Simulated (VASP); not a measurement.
# SiGe in VASP: further runs

SiGe is run at these levels: PBE; tasks: single point.

All numbers are computed with VASP 6.6.1; they aren't measurements. Logs are shortened: lines on timing, memory, paths and dates and some standing lists are left out, and cuts for length are marked.

## Step 1: The cell of the first run

The cell holds a slab with vacuum, 2 atoms: a = 3.845 Å, b = 3.845 Å, c = 28.000 Å, α = 90.00°, β = 90.00°, γ = 120.00°.

## Step 2: Single point, PBE

File INCAR:

```
SYSTEM = SiGe
ALGO = Normal
DIPOL = 0.5 0.5 0.500
EDIFF = 1E-6
ENCUT = 410
GGA = PE
GGA_COMPAT = .False.
IDIPOL = 3
ISIF = 2
ISMEAR = 0
LASPH = .True.
LCHARG = .False.
LDIPOL = .True.
LREAL = .False.
LWAVE = .False.
NBANDS = 16
NELM = 120
NELMDL = -8
PREC = Accurate
SIGMA = 0.1
```

File KPOINTS:

```
k-points
0
Gamma
  12 12 1
  0 0 0
```

File POSCAR:

```
SiGe
1.0
    3.8450000000      0.0000000000      0.0000000000
   -1.9225000000      3.3298676776      0.0000000000
    0.0000000000      0.0000000000     28.0000000000
Si Ge
1 1
Direct
    0.3333333333      0.6666666667      0.5101964286
    0.6666666667      0.3333333333      0.4898035714
```

Potentials or basis: VASP PAW PBE potentials, release 64 (Si, Ge_d).

Command:

```console
$ cat potpaw_PBE.64/Si/POTCAR potpaw_PBE.64/Ge_d/POTCAR > POTCAR
$ mpirun -np 1 vasp_std > vasp.out
```

OUTCAR:

```text
SYSTEM = SiGe
   EDIFF = 1E-6
   ENCUT = 410
   GGA = PE
   ISIF = 2
   ISMEAR = 0
   LASPH = .True.
   LREAL = .False.
   NELM = 120
   NELMDL = -8
   PREC = Accurate

 ion  position               nearest neighbor table
   1  0.333  0.667  0.510-   2 2.29   2 2.29   2 2.29
   2  0.667  0.333  0.490-   1 2.29   1 2.29   1 2.29

  LATTYP: Found a hexagonal cell.
 ALAT       =     3.8450000000
 C/A-ratio  =     7.2821846554

  Lattice vectors:

 A1 = (   3.8450000000,   0.0000000000,   0.0000000000)
 A2 = (  -1.9225000000,   3.3298676776,   0.0000000000)
 A3 = (   0.0000000000,   0.0000000000,  28.0000000000)

Analysis of symmetry for initial positions (statically):
=====================================================================
 Subroutine PRICEL returns:
 Original cell was already a primitive cell.

 Routine SETGRP: Setting up the symmetry group for a
 hexagonal supercell.

 Subroutine GETGRP returns: Found  6 space group operations
 (whereof  6 operations were pure point group operations)
 out of a pool of 24 trial point group operations.

The static configuration has the point symmetry C_3v.

Analysis of symmetry for dynamics (positions and initial velocities):
=====================================================================
 Subroutine PRICEL returns:
 Original cell was already a primitive cell.

 Routine SETGRP: Setting up the symmetry group for a
 hexagonal supercell.

 Subroutine GETGRP returns: Found  6 space group operations
 (whereof  6 operations were pure point group operations)
 out of a pool of 24 trial point group operations.

The dynamic configuration has the point symmetry C_3v.

 Subroutine INISYM returns: Found  6 space group operations
 (whereof  6 operations are pure point group operations),
 and found     1 'primitive' translations

----------------------------------------------------------------------------------------

                                     Primitive cell

  volume of cell :     358.4936

  direct lattice vectors                    reciprocal lattice vectors
     3.845000000  0.000000000  0.000000000     0.260078023  0.150156117  0.000000000
    -1.922500000  3.329867678  0.000000000     0.000000000  0.300312234  0.000000000
     0.000000000  0.000000000 28.000000000     0.000000000  0.000000000  0.035714286

  length of vectors
     3.845000000  3.845000000 28.000000000     0.300312234  0.300312234  0.035714286

[... 79 lines left out ...]
   NFREE  =      0    steps in history (QN), initial steepest desc. (CG)
   ISIF   =      2    stress and relaxation
   ISYM   =      2    0-nonsym 1-usesym 2-fastsym
   POTIM  = 0.5000    time-step for ionic-motion
   TEBEG  =    0.0;   TEEND  =   0.0 temperature during run
   PSTRESS=    0.0 pullay stress
   NELECT =      18.0000    total number of electrons
   NUPDOWN=      -1.0000    fix difference up-down
   EMIN   =  10.00;   EMAX   =-10.00  energy-range for DOS
   EFERMI =   0.00;   METHOD = LEGACY
   ISMEAR =     0;   SIGMA  =   0.10  broadening in eV -4-tet -1-fermi 0-gaus
   EFERMI_NEDOS =   21; number of points for ismear=-14 and -15
   IALGO  =     38    algorithm
   IMIX   =      4    mixing-type and parameters
     AMIX     =   0.40;   BMIX     =  1.00
     AMIX_MAG =   1.60;   BMIX_MAG =  1.00
  volume/ion in A,a.u.               =     179.25      1209.62
  Fermi-wavevector in a.u.,A,eV,Ry     =   0.603956  1.141311  4.962898  0.364763
  Thomas-Fermi vector in A             =   1.657130
   LORBIT       =      0    0 simple, 1 ext, 2 COOP (PROOUT), +10 PAW based schemes
   GGA     = PE    functional components
   LHFCALC =     F    Hartree Fock is set to
   AEXX    =    0.0000 exact exchange contribution
   IVDW    =     0    specifies the selected vdW correction
   LEPSILON=     F    determine dielectric tensor
   LRPA    =     F    only Hartree local field effects (RPA)
 non-spin polarized calculation
 Gauss-broadening in eV      SIGMA  =   0.10
  energy-cutoff  :      410.00
  volume of cell :      358.49
 maximum number of plane-waves:      6807
 NGX is ok and might be reduce to    28
   NGX = 13   NGY = 13   NGZ = 93

 dipolmoment           0.000000      0.000000     -0.000333 electrons x Angstroem

 number of electron      17.9999999 magnetization

 dipolmoment           0.000000      0.000000      0.006095 electrons x Angstroem

 Free energy of the ion-electron system (eV)
  ---------------------------------------------------
  ext. energy  EPLUGINS =         0.00000000
  ---------------------------------------------------
  free energy    TOTEN  =        -8.72307440 eV

  energy without entropy =       -8.72151552  energy(sigma->0) =       -8.72229496

 E-fermi :  -3.3345     XC(G=0):  -1.6304

 val. band max:       -3.3418467554   @ k =   0.3333   0.3333   0.0000
 cond. band min:      -3.3272531111   @ k =   0.3333   0.3333   0.0000
 fundamental gap:      0.0145936443
 Fermi energy:        -3.3345499332

 k-point     1 :       0.0000    0.0000    0.0000
  band No.  band energies     occupation
      1     -27.7102      2.00000
      2     -27.6782      2.00000
      3     -27.6782      2.00000
      4     -27.6372      2.00000
      5     -27.6372      2.00000
      6     -14.9136      2.00000
[... 338 lines left out ...]
      3     -27.6792      2.00000
      4     -27.6340      2.00000
      5     -27.6298      2.00000
      6     -11.9580      2.00000
[... 8 lines left out ...]
     15       3.7325      0.00000
     16       4.2130      0.00000

------------------------ aborting loop because EDIFF is reached ----------------------------------------

 vacuum level on the upper side and lower side of the slab       (xc-potential included)         0.034        -0.051

  FORCE on cell =-STRESS in cart. coord.  units (eV):
  Direction    XX          YY          ZZ          XY          YZ          ZX
  --------------------------------------------------------------------------------------
  -------------------------------------------------------------------------------------
  Total        1.8554382      1.8554382      0.0465856      0.0000000      0.0000000      0.0000000
  in kB        8.2923139      8.2923139      0.2082000      0.0000000      0.0000000      0.0000000
  external PRESSURE =       5.5976093 kB  Pullay stress =       0.0000000 kB

 VOLUME and BASIS-vectors are now :
 -----------------------------------------------------------------------------
  energy-cutoff  :      410.00
  volume of cell :      358.49
      direct lattice vectors                 reciprocal lattice vectors
     3.845000000  0.000000000  0.000000000     0.260078023  0.150156117  0.000000000
    -1.922500000  3.329867678  0.000000000     0.000000000  0.300312234  0.000000000
     0.000000000  0.000000000 28.000000000     0.000000000  0.000000000  0.035714286

 POSITION                                       TOTAL-FORCE (eV/Angst)
 -----------------------------------------------------------------------------------
     -0.00000      2.21991     14.28550         0.000000     -0.000000      0.180346
      1.92250      1.10996     13.71450        -0.000000      0.000000     -0.180346
 -----------------------------------------------------------------------------------
    total drift:                               -0.000002      0.000001      0.000487

  FREE ENERGIE OF THE ION-ELECTRON SYSTEM (eV)
  ---------------------------------------------------
  free  energy   TOTEN  =        -8.7230743952 eV

  energy  without entropy=       -8.7215155241  energy(sigma->0) =       -8.72229496

 vacuum level on the upper side and lower side of the slab         1.197         1.111
```

stdout:

```text
POSCAR found type information on POSCAR SiGe
 POSCAR found :  2 types and       2 ions
 scaLAPACK will be used
 LDA part: xc-table for (Slater+PW92), standard interpolation
 POSCAR, INCAR and KPOINTS ok, starting setup
 FFT: planning ... GRIDC
 FFT: planning ... GRID_SOFT
 FFT: planning ... GRID
 WAVECAR not read
 entering main loop
```

Run time: 4.1 min. Hardware: 1 thread of Intel Xeon 8481C, shared host; peak memory 0.41 GiB.

What came out:

```
Free energy            : -8.7231 eV
Largest force          : 0.180 eV/Å
Band gap on the k mesh : 0.01 eV
```

Forces in eV/Å, atoms in the order of the input:
```
Si   0.000  0.000  0.180
Ge   0.000  0.000 -0.180
```

Caveat: semilocal functionals underestimate gaps, and a narrow one can read as zero.

## Step 3: Single point, PBE

This run uses another cell than the first one.

File INCAR:

```
SYSTEM = SiGe
PREC = Accurate ; ENCUT = 410
EDIFF = 1E-6 ; ISMEAR = 0
SIGMA = 0.1 ; LREAL = .FALSE.
LASPH = .TRUE. ; NELM = 120
ALGO = Normal ; ISIF = 2
LWAVE = .FALSE. ; LCHARG = .FALSE.
LDIPOL = .TRUE. ; IDIPOL = 3
DIPOL = 0.5 0.5 0.500 ; GGA = PE
NBANDS = 16 ; GGA_COMPAT = .FALSE.
NELMDL = -8
```

File KPOINTS:

```
regular mesh
0
G
  12 12 1
  0 0 0
```

File POSCAR:

```
SiGe
1.0
    3.9970000000      0.0000000000      0.0000000000
   -1.9985000000      3.4615035389      0.0000000000
    0.0000000000      0.0000000000     28.0000000000
Si Ge
1 1
Direct
    0.3333333333      0.6666666667      0.5076607143
    0.6666666667      0.3333333333      0.4923392857
```

Potentials or basis: VASP PAW PBE potentials, release 64 (Si, Ge_d).

Command:

```console
$ cat potpaw_PBE.64/Si/POTCAR potpaw_PBE.64/Ge_d/POTCAR > POTCAR
$ mpirun -np 1 vasp_std > vasp.out
```

OUTCAR:

```text
SYSTEM = SiGe
   PREC = Accurate
   ENCUT = 410
   EDIFF = 1E-6
   ISMEAR = 0
   LREAL = .FALSE.
   LASPH = .TRUE.
   NELM = 120
   ISIF = 2
   GGA = PE
   NELMDL = -8

 ion  position               nearest neighbor table
   1  0.333  0.667  0.508-   2 2.35   2 2.35   2 2.35
   2  0.667  0.333  0.492-   1 2.35   1 2.35   1 2.35

  LATTYP: Found a hexagonal cell.
 ALAT       =     3.9970000000
 C/A-ratio  =     7.0052539405

  Lattice vectors:

[... 547 lines left out ...]
 vacuum level on the upper side and lower side of the slab       (xc-potential included)         0.036        -0.058

  FORCE on cell =-STRESS in cart. coord.  units (eV):
  Direction    XX          YY          ZZ          XY          YZ          ZX
  --------------------------------------------------------------------------------------
  -------------------------------------------------------------------------------------
  Total       -0.7784880     -0.7784880      0.0467635      0.0000000      0.0000000      0.0000000
  in kB       -3.2196270     -3.2196270      0.1934020      0.0000000      0.0000000      0.0000000
  external PRESSURE =      -2.0819507 kB  Pullay stress =       0.0000000 kB

 VOLUME and BASIS-vectors are now :
 -----------------------------------------------------------------------------
  energy-cutoff  :      410.00
  volume of cell :      387.40
      direct lattice vectors                 reciprocal lattice vectors
     3.997000000  0.000000000  0.000000000     0.250187641  0.144445902  0.000000000
    -1.998500000  3.461503539  0.000000000     0.000000000  0.288891803  0.000000000
     0.000000000  0.000000000 28.000000000     0.000000000  0.000000000  0.035714286

 POSITION                                       TOTAL-FORCE (eV/Angst)
 -----------------------------------------------------------------------------------
     -0.00000      2.30767     14.21450         0.000000     -0.000000      0.237994
      1.99850      1.15383     13.78550        -0.000000      0.000000     -0.237994
 -----------------------------------------------------------------------------------
    total drift:                                0.000005     -0.000003      0.000162

  FREE ENERGIE OF THE ION-ELECTRON SYSTEM (eV)
  ---------------------------------------------------
  free  energy   TOTEN  =        -8.7389274317 eV

  energy  without entropy=       -8.7373627762  energy(sigma->0) =       -8.73814510

 vacuum level on the upper side and lower side of the slab         1.150         1.054
```

stdout:

```text
POSCAR found type information on POSCAR SiGe
 POSCAR found :  2 types and       2 ions
 scaLAPACK will be used
 LDA part: xc-table for (Slater+PW92), standard interpolation
 POSCAR, INCAR and KPOINTS ok, starting setup
 FFT: planning ... GRIDC
 FFT: planning ... GRID_SOFT
 FFT: planning ... GRID
 WAVECAR not read
 entering main loop
```

Wall time 4 min (1 thread of AMD EPYC (Zen 3), shared host); peak memory 0.38 GiB.

What came out:

```
Free energy            : -8.7389 eV
Largest force          : 0.238 eV/Å
Band gap on the k mesh : 0.01 eV
```

Forces on the atoms (eV/Å):
```
Si   0.000  0.000  0.238
Ge   0.000  0.000 -0.238
```

Levels at points of the mesh, in eV from the valence-band top:
```csv
k point,band 7,band 8,band 9,band 10,band 11,band 12
"(0.00, 0.00, 0.00)",-3.11,-1.28,-1.28,0.41,2.73,3.14
"(0.50, 0.00, 0.00)",-7.45,-2.69,-1.03,0.71,0.97,5.68
```

Caveat: semilocal functionals underestimate gaps, and a narrow one can read as zero.

(Continued in part 2 of 2.)

The gap in the log of VASP goes by the Fermi energy; the results here count the filled bands.